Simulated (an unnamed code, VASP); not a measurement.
## Sc: VASP beside the unnamed code

The input INCAR:

```
SYSTEM = Sc
PREC     = Accurate       ! precision mode
ENCUT    = 520            ! plane-wave cutoff, eV
EDIFF    = 1E-7           ! SCF threshold, eV
ISMEAR   = -1             ! smearing method
SIGMA    = 0.08           ! smearing width, eV
LREAL    = .FALSE.        ! projectors in reciprocal space
LASPH    = .TRUE.         ! aspherical terms in the spheres
NELM     = 100            ! most SCF steps
ALGO     = Normal         ! electronic algorithm
ISIF     = 2              ! what is computed and relaxed
LWAVE    = .FALSE.        ! write WAVECAR
LCHARG   = .TRUE.         ! write CHGCAR
GGA      = PE             ! functional
LELF     = .TRUE.         ! ELF
LVHAR    = .TRUE.       
NBANDS   = 18             ! bands
```

KPOINTS

```
regular mesh
0
G
  12 12 12
  0 0 0
```

File POSCAR:

```
Sc
1.0
    0.0000000000      2.6271631527      2.6271631527
    2.6271631527      0.0000000000      2.6271631527
    2.6271631527      2.6271631527      0.0000000000
Sc
2
Direct
   -0.1250000000     -0.1250000000     -0.1250000000
    0.1250000000      0.1250000000      0.1250000000
```

Input for the unnamed code:

```yaml
crystal:
  lattice:
    - [0.0, 2.6271631527, 2.6271631527]
    - [2.6271631527, 0.0, 2.6271631527]
    - [2.6271631527, 2.6271631527, 0.0]
  atoms:
    - { symbol: Sc, position: [-0.125, -0.125, -0.125] }
    - { symbol: Sc, position: [0.125, 0.125, 0.125] }
kpoints:
  mp_grid: { grid: [12, 12, 12] }
scf:
  occupations: { method: fermi_dirac, width: 0.08 }
hamiltonian:
  xc: pbe
  pseudopotentials: { kind: paw }
output:
  forces: true
  stress: true
  eigenvalues: true
  populations: true
  write_density: true
  write_potential: true
  elf: true
  volumetric_format: npy
```

Change from the starting cell: volume scaled by 0.52, PAW files.

Alike in both runs: task single point; functional PBE; k mesh 12 × 12 × 12; occupations fermi-dirac, width 0.08 eV; no spin polarisation.

|  | VASP | unnamed code |
| --- | --- | --- |
| version | VASP 6.6.1 | unnamed code |
| potentials or method | VASP PAW PBE potentials, release 64 (Sc_sv) | PAW with the unnamed code's default frozen-core files, scalar-relativistic |
| plane-wave cutoff (eV) | 520 | 420 |
| valence electrons in the cell | 22 | 22 |

|  | VASP | unnamed code | unnamed code less VASP |
| --- | --- | --- | --- |
| pressure (GPa) | 16.0 | 14.9 | -1.10 |

Time and hardware:

- unnamed code: 1.6 s of wall time on 1 thread of an Intel Xeon 6975P-C (Granite Rapids), started by `dft run input.yaml --threads 1 --pin off --max-ram 2048MiB --backend cpu --events-out ev --progress --plain --runs-dir out`.

Each run was timed once on a host shared with other jobs, which can slow it. A run may also have computed things that aren't shown. The unnamed code was a development build.
